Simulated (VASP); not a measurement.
Write the native input for VASP 6.6.1 that does the following.

```
Task                   : relaxation of cell and atoms
Functional             : PBE
Potentials or basis    : VASP PAW PBE potentials, release 64 (Rh_pv)
Cutoff                 : 600 eV
k mesh                 : 19 × 19 × 11
Occupations            : fermi-dirac, width 0.05 eV
Spin                   : no spin polarisation
Target pressure        : 520 GPa
Dipole correction      : no
Further INCAR settings : ALGO = Normal; EDIFF = 1e-07; IBRION = 2; EDIFFG = -0.005; NSW = 60; ISIF = 3
```

The structure of Rh lies in POSCAR:

```
Rh
1.0
    2.2710032474      0.0000000000      0.0000000000
   -1.1355016237      1.9667465043      0.0000000000
    0.0000000000      0.0000000000      3.6790252608
Rh
2
Direct
    0.3333333333      0.6666666667      0.2500000000
    0.6666666667      0.3333333333      0.7500000000
```

This isn't the form of Rh at room conditions, which is fcc.

The input as run:

INCAR

```
SYSTEM = Rh
  ALGO = Normal
  EDIFF = 1E-7
  EDIFFG = -0.005
  ENCUT = 600
  GGA = PE
  IBRION = 2
  ISIF = 3
  ISMEAR = -1
  LASPH = .TRUE.
  LCHARG = .FALSE.
  LREAL = .FALSE.
  LWAVE = .FALSE.
  NELM = 60
  NSW = 60
  PREC = Accurate
  PSTRESS = 5200.0
  SIGMA = 0.05
```

KPOINTS

```
k-points
0
G
  19 19 11
  0 0 0
```

Potentials or basis: VASP PAW PBE potentials, release 64 (Rh_pv).

Run with:

```console
$ cat potpaw_PBE.64/Rh_pv/POTCAR > POTCAR
$ mpirun -np 1 vasp_std > vasp.out
```

Results of the run:

```yaml
Relaxed_volume: 8.23 Å³/atom
Relaxed_cell: a = 2.268 Å, b = 2.268 Å, c = 3.697 Å, α = 90.00°, β = 90.00°, γ = 120.00°
Space_group_after_relaxing_to_0.1_Å: P6_3/mmc (No. 194)
Energy_change_on_relaxing_the_run_minimises_the_enthalpy: -54.7 meV/atom
Ionic_steps: 8
Pressure_after_relaxing: 520.0 GPa
Band_gap_on_the_k_mesh: zero (bands 15 and 16 overlap by 5.05 eV)
```

Caveat: the cell is relaxed towards a set pressure, so the run minimises the enthalpy, not the energy.

Wall time 9 min on 1 thread of Oxide Virtual Turin-like Processor, on a shared host, peak memory 0.17 GiB.
